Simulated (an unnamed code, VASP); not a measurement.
**Two plane-wave programs on CsCr**

INCAR

```
PREC     = Accurate       # precision mode
ENCUT    = 600            # plane-wave cutoff, eV
EDIFF    = 1E-7           # SCF threshold, eV
ISMEAR   = 0              # smearing method
SIGMA    = 0.1            # smearing width, eV
LREAL    = F              # projectors in reciprocal space
LASPH    = T              # aspherical terms in the spheres
NELM     = 150            # most SCF steps
ALGO     = Fast           # electronic algorithm
ISIF     = 3              # what is computed and relaxed
LWAVE    = F              # write WAVECAR
LCHARG   = F              # write CHGCAR
ISPIN    = 2              # spin polarisation
MAGMOM   = 0.15 4.96      # initial moments
LORBIT   = 11             # projections on sites
LMAXMIX  = 4              # l up to which the mixer works
GGA      = PE             # functional
IBRION   = 2              # ionic algorithm
NSW      = 90             # ionic steps
EDIFFG   = -0.04          # ionic threshold
```

File KPOINTS:

```
regular mesh
0
Gamma
  4 4 4
```

POSCAR

```
CsCr
1.0
    3.8867304651      0.0000000000      0.0000000000
    0.0000000000      3.8867304651      0.0000000000
    0.0000000000      0.0000000000      3.8867304651
Cs Cr
1 1
Direct
    0.0000000000      0.0000000000      0.0000000000
    0.5000000000      0.5000000000      0.5000000000
```

Input for the unnamed code:

```yaml
crystal:
  lattice:
    - [3.8867304651, 0.0, 0.0]
    - [0.0, 3.8867304651, 0.0]
    - [0.0, 0.0, 3.8867304651]
  atoms:
    - { symbol: Cs, position: [0.0, 0.0, 0.0], spin: 0.15 }
    - { symbol: Cr, position: [0.5, 0.5, 0.5], spin: 4.96 }
basis:
  ecutwfc: 420
kpoints:
  mp_grid: { grid: [4, 4, 4] }
hamiltonian:
  xc: pbe
scf:
  occupations: { method: gaussian, width: 0.1 }
  lower_state_search: "off"
output:
  forces: true
  stress: true
  eigenvalues: true
  populations: true
magnetization:
  spin_polarized: true
relax:
  adjacent_minimum: "off"
  f_tol: 0.04
  max_steps: 70
  cell: { stress_tol: 0.4 }
```

Alike in both runs: task relaxation of cell and atoms; functional PBE; k mesh 4 × 4 × 4; occupations gaussian, width 0.1 eV; collinear spin.

|  | VASP | unnamed code |
| --- | --- | --- |
| version | VASP 6.6.1 | unnamed code |
| potentials or method | VASP PAW PBE potentials, release 64 (Cs_sv, Cr_pv), cutoff 600 eV | scalar-relativistic, plane waves, PAW |
| valence electrons in the cell | 21 | 23 |

```tsv
	VASP	unnamed code	unnamed code less VASP
gap on the k mesh at the Fermi level, each at its own relaxed structure (eV)	none	none	-
net moment per atom (μB)	2.53	2.53	0.000
size of the moment on the site where the two differ most (μB)	4.25	4.77	+0.511
relaxed volume (Å³/atom)	49.12	49.90	+0.782
relaxed cell length with the largest relative difference (Å)	4.614	4.638	+0.0244
```

Site moments also hang on the region over which each program counts them. A gap of «none» marks a metal or a gap that the smearing closes. VASP's potentials hold 21 valence electrons a cell and the unnamed code's 23, so a difference there can come from the potentials and not from the codes.

The k mesh is coarse, so the values compare programs but aren't converged. Spin-orbit coupling is off throughout. Noted on VASP's run: the volume moved by over 15 %.

Run times:

|  | unnamed code | VASP |
| --- | --- | --- |
| wall time | 27 s | not given |
| run on | 1 thread | 1 core |
| processor | Intel Xeon Platinum 8259CL (Skylake/Cascade Lake) | Intel Xeon Platinum 8488C (Sapphire Rapids) |
| launch command | `dft run input.yaml --threads 1 --pin off --max-ram 2560MiB --backend cpu --events-out ev --progress --plain --runs-dir out` | `mpirun -np 1 vasp_std > vasp.out` |

Each time is that of a single run on a host shared with other jobs, which can slow it. The unnamed code's time covers its whole relaxation, of 8 steps. The unnamed code was a development build. These times show the scale of the cost.
